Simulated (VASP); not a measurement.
# CoSi (P-6m2) in VASP: relaxation of cell and atoms with PBE

Aim: the relaxation of cell and atoms of CoSi with PBE.

Program: VASP 6.6.1. These are calculated values, not measurements. Logs are shortened: lines on timing, memory, paths and dates and some standing lists are left out, and cuts for length are marked.

## 1. The cell of the first run

It takes space group P-6m2 (No. 187, hexagonal). Conventional cell: a = 2.522 Å, b = 2.522 Å, c = 4.636 Å, α = 90.00°, β = 90.00°, γ = 120.00°. Within 3.3 Å of Co (site symmetry -6m2) lie 6 Co at 2.52 Å and 6 Si at 2.74 Å. Within 3.3 Å of Si (site symmetry -6m2) lie 6 Si at 2.52 Å and 6 Co at 2.74 Å.

The cell was generated, and may not be a known phase.

## 2. Relaxation of cell and atoms, PBE, collinear spin, ferromagnetic start

INCAR reads:

```
  PREC = Accurate
  ENCUT = 540
  EDIFF = 1E-7
  ISMEAR = 0
  SIGMA = 0.2
  LREAL = False
  LASPH = True
  NELM = 300
  ALGO = All
  ISIF = 3
  LWAVE = False
  LCHARG = False
  ISPIN = 2
  MAGMOM = 3 0
  LORBIT = 11
  LMAXMIX = 4
  GGA = PE
  IBRION = 2
  NSW = 36
  EDIFFG = -0.08
  GGA_COMPAT = False
  NELMIN = 4
  ISEARCH = 1
  KPAR = 4
```

KPOINTS reads:

```
Automatic mesh
0
Gamma
  9 9 4
```

POSCAR reads:

```
CoSi
1.0
    2.5223207200      0.0000000000      0.0000000000
   -1.2611603600      2.1843938200      0.0000000000
    0.0000000000      0.0000000000      4.6362802600
Co Si
1 1
Direct
    0.6666666700      0.3333333300      0.0000000000
    0.0000000000      0.0000000000      0.5000000000
```

Potentials or basis: VASP PAW PBE potentials, release 64 (Co, Si).

Command:

```
cat potpaw_PBE.64/Co/POTCAR potpaw_PBE.64/Si/POTCAR > POTCAR
mpirun -np 4 vasp_std > vasp.out
```

OUTCAR:

```text
PREC = Accurate
   ENCUT = 540
   EDIFF = 1E-7
   ISMEAR = 0
   LREAL = False
   LASPH = True
   NELM = 300
   ISIF = 3
   ISPIN = 2
   LORBIT = 11
   GGA = PE
   IBRION = 2
   NSW = 36
   EDIFFG = -0.08
   NELMIN = 4

 ion  position               nearest neighbor table
   1  0.667  0.333  0.000-   2 2.74   2 2.74   2 2.74   2 2.74   2 2.74   2 2.74
   2  0.000  0.000  0.500-   1 2.74   1 2.74   1 2.74   1 2.74   1 2.74   1 2.74

  LATTYP: Found a hexagonal cell.
 ALAT       =     2.5223207200
 C/A-ratio  =     1.8381010088

  Lattice vectors:

 A1 = (   2.5223207200,   0.0000000000,   0.0000000000)
 A2 = (  -1.2611603600,   2.1843938200,   0.0000000000)
 A3 = (   0.0000000000,   0.0000000000,   4.6362802600)

Analysis of symmetry for initial positions (statically):
=====================================================================
 Subroutine PRICEL returns:
 Original cell was already a primitive cell.

 Routine SETGRP: Setting up the symmetry group for a
 hexagonal supercell.

 Subroutine GETGRP returns: Found 12 space group operations
 (whereof 12 operations were pure point group operations)
 out of a pool of 24 trial point group operations.

The static configuration has the point symmetry D_3h.

Analysis of symmetry for dynamics (positions and initial velocities):
=====================================================================
 Subroutine PRICEL returns:
 Original cell was already a primitive cell.

 Routine SETGRP: Setting up the symmetry group for a
 hexagonal supercell.

 Subroutine GETGRP returns: Found 12 space group operations
 (whereof 12 operations were pure point group operations)
 out of a pool of 24 trial point group operations.

The dynamic configuration has the point symmetry D_3h.

Analysis of structural, dynamic, and magnetic symmetry:
=====================================================================
 Subroutine PRICEL returns:
 Original cell was already a primitive cell.

 Routine SETGRP: Setting up the symmetry group for a
 hexagonal supercell.

 Subroutine GETGRP returns: Found 12 space group operations
 (whereof 12 operations were pure point group operations)
 out of a pool of 24 trial point group operations.

The overall configuration has the point symmetry D_3h.

 Subroutine INISYM returns: Found 12 space group operations
 (whereof 12 operations are pure point group operations),
 and found     1 'primitive' translations

----------------------------------------------------------------------------------------

                                     Primitive cell

  volume of cell :      25.5447

  direct lattice vectors                    reciprocal lattice vectors
     2.522320720  0.000000000  0.000000000     0.396460288  0.228896454  0.000000000
    -1.261160360  2.184393820  0.000000000     0.000000000  0.457792908  0.000000000
     0.000000000  0.000000000  4.636280260     0.000000000  0.000000000  0.215690153

  length of vectors
     2.522320720  2.522320720  4.636280260     0.457792908  0.457792908  0.215690153

  position of ions in fractional coordinates (direct lattice)
     0.666666670  0.333333330  0.000000000
     0.000000000  0.000000000  0.500000000

  ion indices of the primitive-cell ions
   primitive index   ion index
                 1           1
                 2           2

----------------------------------------------------------------------------------------

 KPOINTS: Automatic mesh

Automatic generation of k-mesh.
 Grid dimensions read from file:
 generate k-points for:    9    9    4

 Generating k-lattice:

  Cartesian coordinates                     Fractional coordinates (reciprocal lattice)
     0.044051143  0.025432939  0.000000000     0.111111111 -0.000000000  0.000000000
     0.000000000  0.050865879  0.000000000     0.000000000  0.111111111  0.000000000
     0.000000000  0.000000000  0.053922538     0.000000000  0.000000000  0.250000000

  Length of vectors
     0.050865879  0.050865879  0.053922538

  Shift w.r.t. Gamma in fractional coordinates (k-lattice)
     0.000000000  0.000000000  0.000000000

 Subroutine IBZKPT returns following result:
 ===========================================

 Found     36 irreducible k-points:

 Following reciprocal coordinates:
            Coordinates               Weight
  0.000000  0.000000  0.000000      1.000000
  0.111111 -0.000000  0.000000      6.000000
  0.222222 -0.000000  0.000000      6.000000
  0.333333 -0.000000  0.000000      6.000000
  0.444444 -0.000000  0.000000      6.000000
  0.111111  0.111111  0.000000      6.000000
[... 16 lines left out ...]
  0.333333  0.222222  0.250000     24.000000
  0.333333  0.333333  0.250000      4.000000
 [... further k-points ...]
   k-points           NKPTS =     36   k-points in BZ     NKDIM =     36   number of bands    NBANDS=     12
   number of dos      NEDOS =    301   number of ions     NIONS =      2
   total plane-waves  NPLWV =  14400
   dimension x,y,z NGX =    20 NGY =   20 NGZ =   36
   dimension x,y,z NGXF=    40 NGYF=   40 NGZF=   72
   ions per type =               1   1
   NGX,Y,Z   is equivalent  to a cutoff of  13.18, 13.18, 12.91 a.u.
   NGXF,Y,Z  is equivalent  to a cutoff of  26.36, 26.36, 25.82 a.u.
 SYSTEM =  unknown system
   PREC   = accura    normal or accurate (medium, high low for compatibility)
   ISTART =      0    job   : 0-new  1-cont  2-samecut
   ICHARG =      2    charge: 1-file 2-atom 10-const
   ISPIN  =      2    spin polarized calculation?
   LNONCOLLINEAR =      F non collinear calculations
   LSORBIT =      F    spin-orbit coupling
   LASPH  =      T    aspherical Exc in radial PAW
   ENCUT  =  540.0 eV  39.69 Ry    6.30 a.u.   4.78  4.78  8.78*2*pi/ulx,y,z
   NELM   =    300;   NELMIN=  4; NELMDL= -5     # of ELM steps
   EDIFF  = 0.1E-06   stopping-criterion for ELM
   LREAL  =      F    real-space projection
   EDIFFG = -.8E-01   stopping-criterion for IOM
   NSW    =     36    number of steps for IOM
   IBRION =      2    ionic relax: 0-MD 1-quasi-New 2-CG
   NFREE  =      1    steps in history (QN), initial steepest desc. (CG)
   ISIF   =      3    stress and relaxation
   ISYM   =      2    0-nonsym 1-usesym 2-fastsym
   POTIM  = 0.5000    time-step for ionic-motion
   TEBEG  =    0.0;   TEEND  =   0.0 temperature during run
   PSTRESS=    0.0 pullay stress
   NELECT =      13.0000    total number of electrons
   NUPDOWN=      -1.0000    fix difference up-down
   EMIN   =  10.00;   EMAX   =-10.00  energy-range for DOS
   EFERMI =   0.00;   METHOD = LEGACY
   ISMEAR =     0;   SIGMA  =   0.20  broadening in eV -4-tet -1-fermi 0-gaus
   EFERMI_NEDOS =   21; number of points for ismear=-14 and -15
   IALGO  =     58    algorithm
   IMIX   =      4    mixing-type and parameters
     AMIX     =   0.40;   BMIX     =  1.00
     AMIX_MAG =   1.60;   BMIX_MAG =  1.00
  volume/ion in A,a.u.               =      12.77        86.19
  Fermi-wavevector in a.u.,A,eV,Ry     =   1.307040  2.469948 23.243571  1.708354
  Thomas-Fermi vector in A             =   2.437802
   LORBIT       =     11    0 simple, 1 ext, 2 COOP (PROOUT), +10 PAW based schemes
   GGA     = PE    functional components
   LHFCALC =     F    Hartree Fock is set to
   AEXX    =    0.0000 exact exchange contribution
   IVDW    =     0    specifies the selected vdW correction
   LEPSILON=     F    determine dielectric tensor
   LRPA    =     F    only Hartree local field effects (RPA)
 conjugate gradient relaxation of ions
 spin polarized calculation
 Gauss-broadening in eV      SIGMA  =   0.20
  energy-cutoff  :      540.00
  volume of cell :       25.54
 maximum number of plane-waves:       744
 NGX is ok and might be reduce to    20

--------------------------------------- Ionic step        1  -------------------------------------------

 number of electron      13.0000001 magnetization       1.2228115

 Free energy of the ion-electron system (eV)
  ---------------------------------------------------
  ext. energy  EPLUGINS =         0.00000000
  ---------------------------------------------------
  free energy    TOTEN  =       -11.95171739 eV

  energy without entropy =      -11.90343794  energy(sigma->0) =      -11.92757767

------------------------ aborting loop because EDIFF is reached ----------------------------------------

  FORCE on cell =-STRESS in cart. coord.  units (eV):
  Direction    XX          YY          ZZ          XY          YZ          ZX
  --------------------------------------------------------------------------------------
  -------------------------------------------------------------------------------------
  Total        0.2472392      0.2472392     -5.2279704      0.0000000     -0.0000000     -0.0000000
  in kB       15.5069733     15.5069733   -327.9010236      0.0000000     -0.0000000     -0.0000000
  external PRESSURE =     -98.9623590 kB  Pullay stress =       0.0000000 kB
[... 277 lines left out ...]
  energy  without entropy=      -13.1508986682  energy(sigma->0) =      -13.16872454

--------------------------------------- Ionic step        9  -------------------------------------------

 number of electron      13.0000005 magnetization      -0.3287728

 Free energy of the ion-electron system (eV)
  ---------------------------------------------------
  ext. energy  EPLUGINS =         0.00000000
  ---------------------------------------------------
  free energy    TOTEN  =       -13.19780043 eV

  energy without entropy =      -13.16208685  energy(sigma->0) =      -13.17994364

 E-fermi :  11.6725     XC(G=0): -12.6740

 val. band max:       11.6539575823   @ k =   0.3333   0.1111   0.2500
 cond. band min:      11.6842648595   @ k =   0.3333   0.3333   0.2500
 fundamental gap:      0.0303072772
 Fermi energy:        11.6725324052

 spin component 1

 k-point     1 :       0.0000    0.0000    0.0000
  band No.  band energies     occupation
      1      -1.9882      1.00000
      2       7.8224      1.00000
      3       9.0337      1.00000
      4      10.1355      1.00000
      5      10.1355      1.00000
      6      10.7427      1.00000
      7      10.7427      1.00000
      8      15.6242      0.00000
      9      21.5866      0.00000
     10      21.5866      0.00000
     11      23.3926      0.00000
     12      23.3926      0.00000
[... 331 lines left out ...]
 k-point    24 :       0.3333    0.3333    0.2500
  band No.  band energies     occupation
      1       5.6765      1.00000
      2       6.5285      1.00000
      3       6.6558      1.00000
      4       8.2411      1.00000
      5       9.4174      1.00000
      6      11.8216      0.14583
      7      11.9674      0.01853
      8      12.3498      0.00000
      9      16.0671      0.00000
     10      16.7214      0.00000
     11      17.4284      0.00000
     12      24.6234      0.00000

 [... further k-points ...]

 spin component 2

 k-point     1 :       0.0000    0.0000    0.0000
  band No.  band energies     occupation
      1      -1.9919      1.00000
      2       7.6145      1.00000
      3       9.0461      1.00000
      4       9.7465      1.00000
      5       9.7465      1.00000
      6      10.5019      1.00000
      7      10.5019      1.00000
      8      15.4350      0.00000
      9      21.5636      0.00000
     10      21.5636      0.00000
     11      23.3691      0.00000
     12      23.3691      0.00000
[... 374 lines left out ...]
  FREE ENERGIE OF THE ION-ELECTRON SYSTEM (eV)
  ---------------------------------------------------
  free  energy   TOTEN  =       -13.1978004316 eV

  energy  without entropy=      -13.1620857183  energy(sigma->0) =      -13.17994307

 reached required accuracy - stopping structural energy minimisation

 total charge

# of ion       s       p       d       tot
------------------------------------------
    1        0.427   0.570   7.522   8.520
    2        0.748   0.868   0.000   1.616
--------------------------------------------------
tot          1.175   1.438   7.522  10.136

 magnetization (x)

# of ion       s       p       d       tot
------------------------------------------
    1        0.001  -0.003  -0.336  -0.337
    2       -0.000   0.002   0.000   0.002
--------------------------------------------------
tot          0.001  -0.001  -0.336  -0.335
```

Wall time 3 min (4 MPI ranks of Intel Xeon 6975P-C (Granite Rapids), shared host); peak memory 0.18 GiB.

What came out:

| Item | Value |
| --- | --- |
| Free energy | -13.1978 eV |
| Relaxed volume | 11.28 Å³/atom |
| Relaxed cell | a = 2.710 Å, b = 2.710 Å, c = 3.549 Å, α = 90.00°, β = 90.00°, γ = 120.00° |
| Space group after relaxing (to 0.1 Å) | P-6m2 (No. 187) |
| Pressure after relaxing | 0.1 GPa |
| Net moment | -0.33 μB per cell |
| Site moments | Co -0.34; Si +0.00 μB |
| Valence electrons inside the program's atomic spheres | Co 8.52; Si 1.62 |

Stress tensor (GPa, compression positive):
```
 0.31  0.00  0.00
 0.00  0.31  0.00
 0.00  0.00 -0.27
```

Final structure:
```xyz
2
Lattice="2.7095 0.0000 0.0000 -1.3548 2.3465 0.0000 0.0000 0.0000 3.5491" Properties=species:S:1:pos:R:3 pbc="T T T"
Co    1.3548    0.7822    3.5491
Si    0.0000    0.0000    1.7746
```

Levels at points of the mesh, in eV from the Fermi level:
Spin up:
```tsv
k point	band 3	band 4	band 5	band 6	band 7	band 8	band 9	band 10
(0.00, 0.00, 0.00)	-2.64	-1.54	-1.54	-0.93	-0.93	3.95	9.91	9.91
(0.00, 0.00, 0.50)	-1.92	-1.46	-1.46	-1.18	-1.18	10.29	10.29	10.65
```
Spin down:
| k point | band 5 | band 6 | band 7 | band 8 | band 9 | band 10 |
| --- | --- | --- | --- | --- | --- | --- |
| (0.00, 0.00, 0.00) | -1.93 | -1.17 | -1.17 | 3.76 | 9.89 | 9.89 |
| (0.00, 0.00, 0.50) | -1.86 | -1.41 | -1.41 | 10.29 | 10.29 | 10.67 |

Caveat: a cell axis changed by over 15 % at a fixed basis, so the end point is rough.
